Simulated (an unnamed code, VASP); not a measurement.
# O in VASP and in the unnamed code

```
O
1.0
     9.00000    0.00000    0.00000
     0.00000    9.50000    0.00000
     0.00000    0.00000   10.00000
O
2
Direct
  0.50000 0.50000 0.43973
  0.50000 0.50000 0.56027
```

Alike in both runs: functional r2SCAN; k mesh 1 × 1 × 1; occupations fermi-dirac, width 0.02 eV; collinear spin.

The unnamed code relaxed the structure, and its values are those at the end. VASP's run is a single point on that final structure, the one shown.

|  | VASP | unnamed code |
| --- | --- | --- |
| version | VASP 6.6.1 | unnamed code |
| potentials or method | VASP PAW PBE potentials, release 64 (O_h), cutoff 1100 eV | plane waves, PAW |
| valence electrons in the cell | 12 | 12 |

|  | VASP | unnamed code | unnamed code less VASP |
| --- | --- | --- | --- |
| rms of the force components (eV/Å) | 0.041 | 0.003 | -0.0384 |
| net moment per atom (μB) | 1.00 | 1.00 | 0.000 |
| size of the moment on the site where the two differ most (μB) | 0.65 | 0.57 | -0.074 |

VASP's potentials were made for PBE, not for r2SCAN. Site moments also hang on the region over which each program counts them. The unnamed code's warnings: end state compared, stress scf threshold loose.
